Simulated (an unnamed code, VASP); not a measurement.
# Two plane-wave programs on InGaTe3

```
In Ga Te
1.0
     3.30981    1.91092    4.53558
    -3.30981    1.91092    4.53558
     0.00000   -3.82184    4.53558
In Ga Te
1 1 3
Direct
  0.50000 0.50000 0.50000
  0.00000 0.00000 0.00000
  0.50000 0.50000 0.00000
  0.00000 0.50000 0.50000
  0.50000 0.00000 0.50000
```

Alike in both runs: task single point; functional PBE; k mesh 3 × 3 × 3; occupations gaussian, width 0.1 eV; no spin polarisation.

|  | VASP | unnamed code |
| --- | --- | --- |
| version | VASP 6.6.1 | unnamed code |
| potentials or method | VASP PAW PBE potentials, release 64 (In_d, Ga_d, Te) | scalar-relativistic, plane waves, PAW |
| plane-wave cutoff (eV) | 520 | 420 |
| valence electrons in the cell | 44 | 74 |

|  | VASP | unnamed code | unnamed code less VASP |
| --- | --- | --- | --- |
| gap on the k mesh at the Fermi level (eV) | none | none | - |
| pressure (GPa) | 3.4 | 3.4 | +0.02 |
| traceless stress, the component that is largest in VASP (GPa) | -1.62 | -1.63 | -0.008 |

A gap of «none» marks a metal or a gap that the smearing closes. With one functional, cell and mesh, what is left measures potentials, basis and numerics. VASP's potentials hold 44 valence electrons a cell and the unnamed code's 74, so a difference there can come from the potentials and not from the codes.

The k mesh is coarse, so the values compare programs but aren't converged. Spin-orbit coupling is off throughout.

Run times:

|  | VASP | unnamed code |
| --- | --- | --- |
| wall time | not given | 1.6 s |
| run on | 1 core | 1 thread |
| processor | Intel Xeon 6975P-C (Granite Rapids) | AMD EPYC 9R45 (Zen 5) |
| launch command | `mpirun -np 1 vasp_std > vasp.out` | `dft run input.yaml --threads 1 --pin off --max-ram 2560MiB --backend cpu --events-out ev --progress --plain --runs-dir out` |

Each time is that of a single run on a host shared with other jobs, which can slow it. A time includes anything else that the run computed. The unnamed code was a development build.
